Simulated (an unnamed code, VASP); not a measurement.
C: VASP beside the unnamed code

```xyz
4
Lattice="2.4650 0.0000 0.0000 -1.2325 2.1347 0.0000 0.0000 0.0000 6.7374" Properties=species:S:1:pos:R:3 pbc="T T T"
C     0.0000    0.0000    5.0530
C     0.0000    0.0000    1.6843
C     0.0000    1.4231    5.0530
C     1.2325    0.7116    1.6843
```

Alike in both runs: functional PBE; dispersion D3(BJ); k mesh 24 × 24 × 6; occupations fermi-dirac, width 0.15 eV; no spin polarisation.

The unnamed code relaxed the structure, and its values are those at the end. VASP's run is a single point on that final structure, the one shown.

|  | VASP | unnamed code |
| --- | --- | --- |
| version | VASP 6.6.1 | unnamed code |
| potentials or method | VASP PAW PBE potentials, release 64 (C) | scalar-relativistic, plane waves, PAW |
| plane-wave cutoff (eV) | 520 | 420 |
| valence electrons in the cell | 16 | 16 |

The unnamed code gave:

| Item | Value |
| --- | --- |
| gap on the k mesh at the Fermi level (eV) | none |
| pressure (GPa) | 0.0 |

Problem. What did VASP give for the same quantities?

Solution. gap on the k mesh at the Fermi level (eV): none; pressure (GPa): 0.4.

A gap of «none» marks a metal or a gap that the smearing closes.

Time and hardware:

- unnamed code: 15 s of wall time on 2 threads of an Intel Xeon Platinum 8259CL (Skylake/Cascade Lake), started by `dft run input.yaml --threads 2 --pin off --max-ram 5120MiB --backend cpu --events-out ev --progress --plain --runs-dir out`.

Each time is that of a single run on a host shared with other jobs, which can slow it. The unnamed code's time covers its whole relaxation, of 3 steps. The unnamed code was a development build. These times show the scale of the cost.
